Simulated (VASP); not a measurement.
Write the native input for VASP 6.6.1 that does the following.

```yaml
Task: single point
Functional: PBE
Potentials_or_basis: VASP PAW PBE potentials, release 64 (O, S, Mg)
Cutoff: 520 eV
k_mesh: 12 × 12 × 4
Occupations: fermi-dirac, width 0.02 eV
Spin: no spin polarisation
Dipole_correction: no
Further_INCAR_settings: ALGO = Normal; EDIFF = 1e-07; NBANDS = 16
```

The structure of Mg2SO lies in POSCAR:

```
Mg2SO
1.0
    3.6539252270      0.0000000000      0.0000000000
   -1.8269626135      3.1643920701      0.0000000000
    0.0000000000      0.0000000000      5.9760824907
O S Mg
1 1 2
Direct
    0.6666666667      0.3333333333     -0.0000566911
    0.3333333333      0.6666666667      0.4962458988
    0.6666666667      0.3333333333      0.6698561768
    0.3333333333      0.6666666667      0.0839546154
```

One way to write it, as run:

INCAR

```
  PREC = Accurate
  ENCUT = 520
  EDIFF = 1E-7
  ISMEAR = -1
  SIGMA = 0.02
  LREAL = False
  LASPH = True
  NELM = 100
  ALGO = Normal
  ISIF = 2
  LWAVE = False
  LCHARG = False
  GGA = PE
  NBANDS = 16
```

KPOINTS

```
Automatic mesh
0
Gamma
  12 12 4
```

Potentials or basis: VASP PAW PBE potentials, release 64 (O, S, Mg).

Run with:

```bash
$ cat potpaw_PBE.64/O/POTCAR potpaw_PBE.64/S/POTCAR potpaw_PBE.64/Mg/POTCAR > POTCAR
$ mpirun -np 1 vasp_std > vasp.out
```

Results of the run:

The pressure is -0.2 GPa and the largest force is 0.005 eV/Å. The band gap on the k mesh is 1.52 eV, direct.

Wall time 44 s on 1 thread of AMD EPYC 9R45 96-Core Processor (Zen 5) (shared host), peak memory 0.21 GiB.
